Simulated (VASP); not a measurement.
Set up this calculation in VASP 6.6.1, as the native input.

* Task: single point
* Functional: PBE
* Potentials or basis: VASP PAW PBE potentials, release 64 (Na_pv, I)
* Cutoff: 520 eV
* k mesh: 12 × 12 × 1
* Occupations: gaussian, width 0.1 eV
* Spin: no spin polarisation
* Dipole correction: yes
* Further INCAR settings: ALGO = Normal; EDIFF = 1e-06; NBANDS = 18

The structure of NaI2 lies in POSCAR:

```
NaI2
1.0
    3.6705724558      0.0000000000      0.0000000000
    0.0000000000      3.6705724558      0.0000000000
    0.0000000000      0.0000000000     30.5757025600
Na I
1 2
Direct
    0.0000000000      0.0000000000      0.2943513721
    0.5000000000      0.5000000000      0.3636653906
    0.5000000000      0.5000000000      0.2250373535
```

The cell was generated, and may not be a known phase.

One way to write it, as run:

INCAR

```
SYSTEM = NaI2
ALGO = Normal
DIPOL = 0.5 0.5 0.294
EDIFF = 1E-6
ENCUT = 520
GGA = PE
IDIPOL = 3
ISIF = 2
ISMEAR = 0
LASPH = .True.
LCHARG = .True.
LDIPOL = .True.
LELF = .True.
LREAL = .False.
LVACPOTAV = .True.
LVHAR = .True.
LWAVE = .False.
NBANDS = 18
NELM = 60
PREC = Accurate
SIGMA = 0.1
```

KPOINTS

```
k-points
0
Gamma
  12 12 1
  0 0 0
```

Potentials or basis: VASP PAW PBE potentials, release 64 (Na_pv, I).

The run is started by

```console
$ cat potpaw_PBE.64/Na_pv/POTCAR potpaw_PBE.64/I/POTCAR > POTCAR
$ mpirun -np 1 vasp_std > vasp.out
```

It gave:

```
Largest force          : 0.007 eV/Å
Band gap on the k mesh : zero (an odd number of electrons rules out a gap without spin polarisation)
```

Caveat: spin-orbit coupling is left out, which moves the levels of the heavy elements; an odd number of electrons without spin polarisation forces a metal; a magnetic or distorted state may lie lower.

It took 2.2 min on 1 thread of Intel(R) Xeon(R) 6975P-C (Granite Rapids), on a shared host, peak memory 0.54 GiB.
